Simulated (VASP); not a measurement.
# CdH2O2 (P3m1) in VASP: single point with PBEsol

Aim: the single point of CdH2O2 with PBEsol.

All numbers are computed with VASP 6.6.1; they aren't measurements. Logs are shortened: lines on timing, memory, paths and dates and some standing lists are left out, and cuts for length are marked.

## 1. The cell of the first run

Symmetry: P3m1, No. 156, trigonal system. The conventional cell has a = 3.840 Å, b = 3.840 Å, c = 4.441 Å, α = 90.00°, β = 90.00°, γ = 120.00°. Within 3.0 Å of Cd (site symmetry 3m) lie 6 H at 2.22 to 2.97 Å and 6 O at 2.37 to 2.43 Å. Within 1.2 Å of H (site symmetry 3m) lie 1 O at 0.92 Å. H (site symmetry 3m) has 1 O at 0.98 Å within 1.3 Å. O (site symmetry 3m) has 1 H at 0.92 Å within 1.2 Å. O (site symmetry 3m) has 1 H at 0.98 Å within 1.3 Å.

## 2. Single point, PBEsol

INCAR

```
SYSTEM = CdH2O2
PREC = Accurate ; ENCUT = 600
EDIFF = 1E-6 ; ISMEAR = 0
SIGMA = 0.01 ; LREAL = .FALSE.
LASPH = .TRUE. ; NELM = 120
ALGO = Normal ; ISIF = 2
LWAVE = .FALSE. ; LCHARG = .TRUE.
GGA = PS ; LELF = .TRUE.
LVHAR = .TRUE. ; NBANDS = 21
GGA_COMPAT = .FALSE.
```

KPOINTS

```
regular mesh
0
G
  4 4 3
  0 0 0
```

POSCAR

```
CdH2O2
1.0
    3.8398220000      0.0000000000      0.0000000000
   -1.9199110000      3.3253830000      0.0000000000
    0.0000000000      0.0000000000      4.4413930000
Cd H O
1 2 2
Direct
    0.3333333333      0.6666666667      0.9873000000
    0.0000000000      0.0000000000      0.0080770000
    0.6666666667      0.3333333333      0.4318850000
    0.0000000000      0.0000000000      0.8011940000
    0.6666666667      0.3333333333      0.2118940000
```

Potentials or basis: VASP PAW PBE potentials, release 64 (Cd, H, O).

Run with:

```sh
cat potpaw_PBE.64/Cd/POTCAR potpaw_PBE.64/H/POTCAR potpaw_PBE.64/O/POTCAR > POTCAR
mpirun -np 1 vasp_std > vasp.out
```

OUTCAR:

```text
SYSTEM = CdH2O2
   PREC = Accurate
   ENCUT = 600
   EDIFF = 1E-6
   ISMEAR = 0
   LREAL = .FALSE.
   LASPH = .TRUE.
   NELM = 120
   ISIF = 2
   GGA = PS

 ion  position               nearest neighbor table
   1  0.333  0.667  0.987-   2 2.22   2 2.22   2 2.22   4 2.37   4 2.37   4 2.37   5 2.43   5 2.43
                             5 2.43
   2  0.000  0.000  0.008-   4 0.92   1 2.22   1 2.22   1 2.22
   3  0.667  0.333  0.432-   5 0.98
   4  0.000  0.000  0.801-   2 0.92   1 2.37   1 2.37   1 2.37
   5  0.667  0.333  0.212-   3 0.98   1 2.43   1 2.43   1 2.43

  LATTYP: Found a hexagonal cell.
 ALAT       =     3.8398220000
 C/A-ratio  =     1.1566663767

  Lattice vectors:

 A1 = (   3.8398220000,   0.0000000000,   0.0000000000)
 A2 = (  -1.9199110000,   3.3253830000,   0.0000000000)
 A3 = (   0.0000000000,   0.0000000000,   4.4413930000)

Analysis of symmetry for initial positions (statically):
=====================================================================
 Subroutine PRICEL returns:
 Original cell was already a primitive cell.

 Routine SETGRP: Setting up the symmetry group for a
 hexagonal supercell.

 Subroutine GETGRP returns: Found  6 space group operations
 (whereof  6 operations were pure point group operations)
 out of a pool of 24 trial point group operations.

The static configuration has the point symmetry C_3v.

Analysis of symmetry for dynamics (positions and initial velocities):
=====================================================================
 Subroutine PRICEL returns:
 Original cell was already a primitive cell.

 Routine SETGRP: Setting up the symmetry group for a
 hexagonal supercell.

 Subroutine GETGRP returns: Found  6 space group operations
 (whereof  6 operations were pure point group operations)
 out of a pool of 24 trial point group operations.

The dynamic configuration has the point symmetry C_3v.

 Subroutine INISYM returns: Found  6 space group operations
 (whereof  6 operations are pure point group operations),
 and found     1 'primitive' translations

----------------------------------------------------------------------------------------

                                     Primitive cell

  volume of cell :      56.7116
[... 76 lines left out ...]
   LASPH  =      T    aspherical Exc in radial PAW
   ENCUT  =  600.0 eV  44.10 Ry    6.64 a.u.   7.67  7.67  8.87*2*pi/ulx,y,z
   NELM   =    120;   NELMIN=  2; NELMDL= -5     # of ELM steps
   EDIFF  = 0.1E-05   stopping-criterion for ELM
   LREAL  =      F    real-space projection
   EDIFFG = 0.1E-04   stopping-criterion for IOM
   NSW    =      0    number of steps for IOM
   IBRION =     -1    ionic relax: 0-MD 1-quasi-New 2-CG
   NFREE  =      0    steps in history (QN), initial steepest desc. (CG)
   ISIF   =      2    stress and relaxation
   ISYM   =      2    0-nonsym 1-usesym 2-fastsym
   POTIM  = 0.5000    time-step for ionic-motion
   TEBEG  =    0.0;   TEEND  =   0.0 temperature during run
   PSTRESS=    0.0 pullay stress
   NELECT =      26.0000    total number of electrons
   NUPDOWN=      -1.0000    fix difference up-down
   EMIN   =  10.00;   EMAX   =-10.00  energy-range for DOS
   EFERMI =   0.00;   METHOD = LEGACY
   ISMEAR =     0;   SIGMA  =   0.01  broadening in eV -4-tet -1-fermi 0-gaus
   EFERMI_NEDOS =   21; number of points for ismear=-14 and -15
   IALGO  =     38    algorithm
   IMIX   =      4    mixing-type and parameters
     AMIX     =   0.40;   BMIX     =  1.00
     AMIX_MAG =   1.60;   BMIX_MAG =  1.00
  volume/ion in A,a.u.               =      11.34        76.54
  Fermi-wavevector in a.u.,A,eV,Ry     =   1.262337  2.385471 21.680810  1.593495
  Thomas-Fermi vector in A             =   2.395750
   LORBIT       =      0    0 simple, 1 ext, 2 COOP (PROOUT), +10 PAW based schemes
   GGA     = PS    functional components
   LHFCALC =     F    Hartree Fock is set to
   AEXX    =    0.0000 exact exchange contribution
   IVDW    =     0    specifies the selected vdW correction
   LEPSILON=     F    determine dielectric tensor
   LRPA    =     F    only Hartree local field effects (RPA)
 non-spin polarized calculation
 Gauss-broadening in eV      SIGMA  =   0.01
  energy-cutoff  :      600.00
  volume of cell :       56.71
 maximum number of plane-waves:      1926
 NGX is ok and might be reduce to    32

 number of electron      26.0000003 magnetization

 Free energy of the ion-electron system (eV)
  ---------------------------------------------------
  ext. energy  EPLUGINS =         0.00000000
  ---------------------------------------------------
  free energy    TOTEN  =       -22.41011820 eV

  energy without entropy =      -22.41011820  energy(sigma->0) =      -22.41011820

 E-fermi :  -0.9101     XC(G=0):  -9.4061

 val. band max:       -0.9587752972   @ k =   0.5000   0.0000   0.0000
 cond. band min:       0.2039357126   @ k =   0.0000   0.0000   0.0000
 fundamental gap:      1.1627110098
 Fermi energy:        -0.9101483229

 k-point     1 :       0.0000    0.0000    0.0000
  band No.  band energies     occupation
      1     -19.6338      2.00000
      2     -18.2419      2.00000
      3      -7.8484      2.00000
      4      -7.7577      2.00000
      5      -7.7577      2.00000
      6      -7.1119      2.00000
[... 205 lines left out ...]
     20      12.7762      0.00000
     21      14.8170      0.00000

------------------------ aborting loop because EDIFF is reached ----------------------------------------

  FORCE on cell =-STRESS in cart. coord.  units (eV):
  Direction    XX          YY          ZZ          XY          YZ          ZX
  --------------------------------------------------------------------------------------
  -------------------------------------------------------------------------------------
  Total       -1.5227858     -1.5227854      3.0888296      0.0000000      0.0000000     -0.0000000
  in kB      -43.0206952    -43.0206849     87.2634868      0.0000000      0.0000000     -0.0000000
  external PRESSURE =       0.4073689 kB  Pullay stress =       0.0000000 kB

 VOLUME and BASIS-vectors are now :
 -----------------------------------------------------------------------------
  energy-cutoff  :      600.00
  volume of cell :       56.71
      direct lattice vectors                 reciprocal lattice vectors
     3.839822000  0.000000000  0.000000000     0.260428739  0.150358620  0.000000000
    -1.919911000  3.325383000  0.000000000     0.000000000  0.300717241  0.000000000
     0.000000000  0.000000000  4.441393000     0.000000000  0.000000000  0.225154586

 POSITION                                       TOTAL-FORCE (eV/Angst)
 -----------------------------------------------------------------------------------
     -0.00000      2.21692      4.38499         0.000000      0.000000      0.013559
      0.00000      0.00000      0.03587         0.000000     -0.000000      3.968487
      1.91991      1.10846      1.91817        -0.000000     -0.000000      0.132269
      0.00000      0.00000      3.55842        -0.000000     -0.000000     -3.715716
      1.91991      1.10846      0.94110         0.000000      0.000000     -0.398598
 -----------------------------------------------------------------------------------
    total drift:                               -0.000001      0.000000      0.000470

  FREE ENERGIE OF THE ION-ELECTRON SYSTEM (eV)
  ---------------------------------------------------
  free  energy   TOTEN  =       -22.4101182012 eV

  energy  without entropy=      -22.4101182012  energy(sigma->0) =      -22.41011820
```

OSZICAR:

```text
N       E                     dE             d eps       ncg     rms          rms(c)
DAV:   1     0.178398115920E+03    0.17840E+03   -0.14601E+04   378   0.130E+03
DAV:   2    -0.161296801470E+02   -0.19453E+03   -0.18637E+03   413   0.315E+02
DAV:   3    -0.260064022418E+02   -0.98767E+01   -0.98320E+01   461   0.763E+01
DAV:   4    -0.260621094190E+02   -0.55707E-01   -0.55701E-01   388   0.606E+00
DAV:   5    -0.260623535867E+02   -0.24417E-03   -0.24417E-03   438   0.378E-01    0.119E+01
DAV:   6    -0.224154801147E+02    0.36469E+01   -0.10381E+01   496   0.470E+01    0.785E+00
DAV:   7    -0.224710607383E+02   -0.55581E-01   -0.17118E+00   378   0.102E+01    0.454E+00
DAV:   8    -0.224297260529E+02    0.41335E-01   -0.36456E-01   413   0.439E+00    0.107E+00
DAV:   9    -0.224093509987E+02    0.20375E-01   -0.91023E-02   496   0.232E+00    0.240E-01
DAV:  10    -0.224098022919E+02   -0.45129E-03   -0.76644E-03   388   0.795E-01    0.129E-01
DAV:  11    -0.224100430648E+02   -0.24077E-03   -0.77108E-04   413   0.197E-01    0.756E-02
DAV:  12    -0.224101048359E+02   -0.61771E-04   -0.20331E-04   383   0.998E-02    0.232E-02
DAV:  13    -0.224101161811E+02   -0.11345E-04   -0.13085E-05   423   0.265E-02    0.712E-03
DAV:  14    -0.224101181797E+02   -0.19987E-05   -0.53230E-06   380   0.167E-02    0.505E-03
DAV:  15    -0.224101182012E+02   -0.21445E-07   -0.11950E-06   356   0.994E-03
   1 F= -.22410118E+02 E0= -.22410118E+02  d E =-.189694E-13
```

stdout:

```text
POSCAR found type information on POSCAR CdH O
 POSCAR found :  3 types and       5 ions
 scaLAPACK will be used
 -----------------------------------------------------------------------------
|                                                                             |
|                                                                             |
|     You enforced a specific xc type in the INCAR file but a different       |
|     I HOPE YOU KNOW WHAT YOU ARE DOING!                                     |
|                                                                             |
 -----------------------------------------------------------------------------

 LDA part: xc-table for (Slater+PW92), standard interpolation
 POSCAR, INCAR and KPOINTS ok, starting setup
 FFT: planning ... GRIDC
 FFT: planning ... GRID_SOFT
 FFT: planning ... GRID
 WAVECAR not read
 entering main loop
```

It took 14 s on 1 thread of Intel Xeon (Emerald Rapids), shared host; peak memory 0.19 GiB.

What came out:

```yaml
Free_energy: -22.4101 eV
Pressure: 0.0 GPa
Largest_force: 3.968 eV/Å
Band_gap_on_the_k_mesh: 1.16 eV (least direct gap 1.71 eV)
```

Forces in eV/Å, atoms in the order of the input:
```
Cd   0.000  0.000  0.014
H    0.000  0.000  3.968
H    0.000  0.000  0.132
O    0.000  0.000 -3.716
O    0.000  0.000 -0.399
```

Stress tensor (GPa, compression positive):
```
-4.30  0.00  0.00
 0.00 -4.30  0.00
 0.00  0.00  8.73
```

Caveat: the k points lie up to 0.47 Å⁻¹ apart; the PAW data sets were made with another functional, which shifts forces and pressure a little.
